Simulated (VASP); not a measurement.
# Cu3N (Pm-3m) in VASP: a series of runs, part 3 of 3

VASP 6.6.1. Earlier steps stand in the parts before.

**6. Single point, PBEsol (volume scaled by 0.98)**

File INCAR:

```
SYSTEM = Cu3N
ALGO = Normal ; EDIFF = 1E-6
ENCUT = 600 ; GGA = PS
GGA_COMPAT = .False. ; ISIF = 2
ISMEAR = -1 ; LASPH = .True.
LCHARG = .False. ; LREAL = .False.
LWAVE = .False. ; NBANDS = 27
NELM = 120 ; PREC = Accurate
SIGMA = 0.05
```

File KPOINTS:

```
k-points
0
Gamma
  7 7 7
  0 0 0
```

File POSCAR:

```
Cu3N
1.0
    3.7814488946      0.0000000000      0.0000000000
    0.0000000000      3.7814488946      0.0000000000
    0.0000000000      0.0000000000      3.7814488946
Cu N
3 1
Direct
    0.0000000000      0.0000000000      0.5000000000
    0.0000000000      0.5000000000      0.0000000000
    0.5000000000      0.0000000000      0.0000000000
    0.0000000000      0.0000000000      0.0000000000
```

Potentials or basis: VASP PAW PBE potentials, release 64 (Cu, N).

Command:

```console
$ cat potpaw_PBE.64/Cu/POTCAR potpaw_PBE.64/N/POTCAR > POTCAR
$ mpirun -np 1 vasp_std > vasp.out
```

OUTCAR:

```text
SYSTEM = Cu3N
   EDIFF = 1E-6
   ENCUT = 600
   GGA = PS
   ISIF = 2
   ISMEAR = -1
   LASPH = .True.
   LREAL = .False.
   NELM = 120
   PREC = Accurate

 ion  position               nearest neighbor table
   1  0.000  0.000  0.500-   4 1.89   4 1.89   2 2.67   2 2.67   3 2.67   3 2.67   2 2.67   2 2.67
                             3 2.67   3 2.67
   2  0.000  0.500  0.000-   4 1.89   4 1.89   1 2.67   1 2.67   1 2.67   3 2.67   3 2.67   1 2.67
                             3 2.67   3 2.67
   3  0.500  0.000  0.000-   4 1.89   4 1.89   1 2.67   1 2.67   2 2.67   1 2.67   2 2.67   2 2.67
                             1 2.67   2 2.67
   4  0.000  0.000  0.000-   1 1.89   2 1.89   3 1.89   1 1.89   2 1.89   3 1.89

  LATTYP: Found a simple cubic cell.
 ALAT       =     3.7814488946

  Lattice vectors:

 A1 = (   3.7814488946,   0.0000000000,   0.0000000000)
 A2 = (   0.0000000000,   3.7814488946,   0.0000000000)
 A3 = (   0.0000000000,   0.0000000000,   3.7814488946)

Analysis of symmetry for initial positions (statically):
=====================================================================
 Subroutine PRICEL returns:
 Original cell was already a primitive cell.

 Routine SETGRP: Setting up the symmetry group for a
 simple cubic supercell.

 Subroutine GETGRP returns: Found 48 space group operations
 (whereof 48 operations were pure point group operations)
 out of a pool of 48 trial point group operations.

The static configuration has the point symmetry O_h .

Analysis of symmetry for dynamics (positions and initial velocities):
=====================================================================
 Subroutine PRICEL returns:
 Original cell was already a primitive cell.

 Routine SETGRP: Setting up the symmetry group for a
 simple cubic supercell.

 Subroutine GETGRP returns: Found 48 space group operations
 (whereof 48 operations were pure point group operations)
 out of a pool of 48 trial point group operations.

The dynamic configuration has the point symmetry O_h .

 Subroutine INISYM returns: Found 48 space group operations
 (whereof 48 operations are pure point group operations),
 and found     1 'primitive' translations

----------------------------------------------------------------------------------------

                                     Primitive cell

  volume of cell :      54.0723

  direct lattice vectors                    reciprocal lattice vectors
     3.781448895  0.000000000  0.000000000     0.264448900  0.000000000  0.000000000
     0.000000000  3.781448895  0.000000000     0.000000000  0.264448900  0.000000000
     0.000000000  0.000000000  3.781448895     0.000000000  0.000000000  0.264448900

  length of vectors
     3.781448895  3.781448895  3.781448895     0.264448900  0.264448900  0.264448900

  position of ions in fractional coordinates (direct lattice)
     0.000000000  0.000000000  0.500000000
     0.000000000  0.500000000  0.000000000
     0.500000000  0.000000000  0.000000000
     0.000000000  0.000000000  0.000000000

  ion indices of the primitive-cell ions
   primitive index   ion index
                 1           1
                 2           2
                 3           3
                 4           4

[... 21 lines left out ...]
 Subroutine IBZKPT returns following result:
 ===========================================

 Found     20 irreducible k-points:

 Following reciprocal coordinates:
            Coordinates               Weight
  0.000000  0.000000  0.000000      1.000000
  0.142857  0.000000  0.000000      6.000000
  0.285714  0.000000  0.000000      6.000000
  0.428571  0.000000  0.000000      6.000000
  0.142857  0.142857  0.000000     12.000000
  0.285714  0.142857  0.000000     24.000000
[... 12 lines left out ...]
  0.428571  0.428571  0.285714     24.000000
  0.428571  0.428571  0.428571      8.000000
   k-points           NKPTS =     20   k-points in BZ     NKDIM =     20   number of bands    NBANDS=     27
   number of dos      NEDOS =    301   number of ions     NIONS =      4
   total plane-waves  NPLWV =  27000
   dimension x,y,z NGX =    30 NGY =   30 NGZ =   30
   dimension x,y,z NGXF=    60 NGYF=   60 NGZF=   60
   ions per type =               3   1
   NGX,Y,Z   is equivalent  to a cutoff of  13.19, 13.19, 13.19 a.u.
   NGXF,Y,Z  is equivalent  to a cutoff of  26.38, 26.38, 26.38 a.u.
 SYSTEM =  Cu3N
   PREC   = accura    normal or accurate (medium, high low for compatibility)
   ISTART =      0    job   : 0-new  1-cont  2-samecut
   ICHARG =      2    charge: 1-file 2-atom 10-const
   ISPIN  =      1    spin polarized calculation?
   LNONCOLLINEAR =      F non collinear calculations
   LSORBIT =      F    spin-orbit coupling
   LASPH  =      T    aspherical Exc in radial PAW
   ENCUT  =  600.0 eV  44.10 Ry    6.64 a.u.   7.55  7.55  7.55*2*pi/ulx,y,z
   NELM   =    120;   NELMIN=  2; NELMDL= -5     # of ELM steps
   EDIFF  = 0.1E-05   stopping-criterion for ELM
   LREAL  =      F    real-space projection
   EDIFFG = 0.1E-04   stopping-criterion for IOM
   NSW    =      0    number of steps for IOM
   IBRION =     -1    ionic relax: 0-MD 1-quasi-New 2-CG
   NFREE  =      0    steps in history (QN), initial steepest desc. (CG)
   ISIF   =      2    stress and relaxation
   ISYM   =      2    0-nonsym 1-usesym 2-fastsym
   POTIM  = 0.5000    time-step for ionic-motion
   TEBEG  =    0.0;   TEEND  =   0.0 temperature during run
   PSTRESS=    0.0 pullay stress
   NELECT =      38.0000    total number of electrons
   NUPDOWN=      -1.0000    fix difference up-down
   EMIN   =  10.00;   EMAX   =-10.00  energy-range for DOS
   EFERMI =   0.00;   METHOD = LEGACY
   ISMEAR =    -1;   SIGMA  =   0.05  broadening in eV -4-tet -1-fermi 0-gaus
   EFERMI_NEDOS =   21; number of points for ismear=-14 and -15
   IALGO  =     38    algorithm
   IMIX   =      4    mixing-type and parameters
     AMIX     =   0.40;   BMIX     =  1.00
     AMIX_MAG =   1.60;   BMIX_MAG =  1.00
  volume/ion in A,a.u.               =      13.52        91.22
  Fermi-wavevector in a.u.,A,eV,Ry     =   1.455496  2.750489 28.823530  2.118470
  Thomas-Fermi vector in A             =   2.572524
   LORBIT       =      0    0 simple, 1 ext, 2 COOP (PROOUT), +10 PAW based schemes
   GGA     = PS    functional components
   LHFCALC =     F    Hartree Fock is set to
   AEXX    =    0.0000 exact exchange contribution
   IVDW    =     0    specifies the selected vdW correction
   LEPSILON=     F    determine dielectric tensor
   LRPA    =     F    only Hartree local field effects (RPA)
 non-spin polarized calculation
  energy-cutoff  :      600.00
  volume of cell :       54.07
 maximum number of plane-waves:      1839
 NGX is ok and might be reduce to    30
   NGX = 15   NGY = 15   NGZ = 15

 number of electron      38.0000003 magnetization

 Free energy of the ion-electron system (eV)
  ---------------------------------------------------
  ext. energy  EPLUGINS =         0.00000000
  ---------------------------------------------------
  free energy    TOTEN  =       -20.44492044 eV

  energy without entropy =      -20.44490590  energy(sigma->0) =      -20.44491317

 E-fermi :   5.2459     XC(G=0): -11.1336

 val. band max:        4.7617636362   @ k =   0.4286   0.4286   0.4286
 cond. band min:       5.6842254278   @ k =   0.4286   0.4286   0.0000
 fundamental gap:      0.9224617916
 Fermi energy:         5.2459212974

 k-point     1 :       0.0000    0.0000    0.0000
  band No.  band energies     occupation
      1     -12.0192      2.00000
      2      -0.4067      2.00000
      3       0.0675      2.00000
      4       0.0675      2.00000
      5       0.0675      2.00000
      6       1.0058      2.00000
[... 589 lines left out ...]
     26      13.0296      0.00000
     27      16.6722      0.00000

------------------------ aborting loop because EDIFF is reached ----------------------------------------

  FORCE on cell =-STRESS in cart. coord.  units (eV):
  Direction    XX          YY          ZZ          XY          YZ          ZX
  --------------------------------------------------------------------------------------
  -------------------------------------------------------------------------------------
  Total       -0.3500635     -0.3500635     -0.3500635     -0.0000000      0.0000000     -0.0000000
  in kB      -10.3724831    -10.3724831    -10.3724831     -0.0000000      0.0000000     -0.0000000
  external PRESSURE =     -10.3724831 kB  Pullay stress =       0.0000000 kB

 VOLUME and BASIS-vectors are now :
 -----------------------------------------------------------------------------
  energy-cutoff  :      600.00
  volume of cell :       54.07
      direct lattice vectors                 reciprocal lattice vectors
     3.781448895  0.000000000  0.000000000     0.264448900  0.000000000  0.000000000
     0.000000000  3.781448895  0.000000000     0.000000000  0.264448900  0.000000000
     0.000000000  0.000000000  3.781448895     0.000000000  0.000000000  0.264448900

 POSITION                                       TOTAL-FORCE (eV/Angst)
 -----------------------------------------------------------------------------------
      0.00000      0.00000      1.89072         0.000000      0.000000      0.000000
      0.00000      1.89072      0.00000         0.000000      0.000000      0.000000
      1.89072      0.00000      0.00000         0.000000      0.000000      0.000000
      0.00000      0.00000      0.00000         0.000000      0.000000      0.000000
 -----------------------------------------------------------------------------------
    total drift:                                0.000000      0.000000      0.000000

  FREE ENERGIE OF THE ION-ELECTRON SYSTEM (eV)
  ---------------------------------------------------
  free  energy   TOTEN  =       -20.4449204352 eV

  energy  without entropy=      -20.4449058954  energy(sigma->0) =      -20.44491317
```

OSZICAR:

```text
N       E                     dE             d eps       ncg     rms          rms(c)
DAV:   1     0.308475166721E+03    0.30848E+03   -0.18866E+04  1088   0.249E+03
DAV:   2     0.123049411418E+02   -0.29617E+03   -0.28230E+03  1086   0.390E+02
DAV:   3    -0.237291289888E+02   -0.36034E+02   -0.34523E+02  1396   0.166E+02
DAV:   4    -0.253475383735E+02   -0.16184E+01   -0.16036E+01  1509   0.382E+01
DAV:   5    -0.253626757569E+02   -0.15137E-01   -0.15131E-01  1492   0.372E+00    0.165E+01
DAV:   6    -0.230826190893E+02    0.22801E+01   -0.40634E+01  1404   0.145E+02    0.106E+01
DAV:   7    -0.204611132940E+02    0.26215E+01   -0.10423E+01  1318   0.796E+01    0.254E+00
DAV:   8    -0.204755306718E+02   -0.14417E-01   -0.68917E-01  1416   0.644E+00    0.146E+00
DAV:   9    -0.204460772613E+02    0.29453E-01   -0.38514E-02  1397   0.257E+00    0.307E-01
DAV:  10    -0.204451728060E+02    0.90446E-03   -0.91818E-03  1519   0.158E+00    0.119E-01
DAV:  11    -0.204449538034E+02    0.21900E-03   -0.11992E-03  1581   0.668E-01    0.448E-02
DAV:  12    -0.204449190257E+02    0.34778E-04   -0.15615E-04  1678   0.156E-01    0.115E-02
DAV:  13    -0.204449205734E+02   -0.15477E-05   -0.24395E-05  1316   0.405E-02    0.541E-03
DAV:  14    -0.204449204352E+02    0.13821E-06   -0.22366E-06  1014   0.147E-02
   1 F= -.20444920E+02 E0= -.20444913E+02  d E =-.145398E-04
```

Wall time 66 s (1 thread of AMD EPYC 7R13, shared host); peak memory 0.15 GiB.

What came out:

| Quantity | Value |
| --- | --- |
| Free energy | -20.4449 eV |
| Pressure | -1.0 GPa |
| Band gap on the k mesh | 0.92 eV, indirect (least direct gap 1.31 eV) |

Caveat: the PAW data sets were made with another functional, which shifts forces and pressure a little. A k mesh can miss the band edges.

**7. Summary**

| level | cell | gap on the mesh (eV) | pressure (GPa) |
| --- | --- | --- | --- |
| PBE | a = 3.756 Å, 4 atoms | 0.92 | 8.2 |
| PBE | a = 3.832 Å, 4 atoms | 1.02 | 0.3 |
| PBEsol | a = 3.729 Å, 4 atoms | 0.86 | 4.8 |
| PBEsol | a = 3.756 Å, 4 atoms | 0.89 | 1.7 |
| PBEsol | a = 3.781 Å, 4 atoms | 0.92 | -1.0 |

Alike in all rows: task single point; potentials or basis VASP PAW PBE potentials, release 64 (Cu, N); no spin polarisation; k mesh 7 × 7 × 7; cutoff (eV) 600; smearing fermi-dirac 0.05 eV.

Caveats: the PAW data sets were made with another functional, which shifts forces and pressure a little (some runs).

Absolute energies hang on the potentials; compare differences alone.
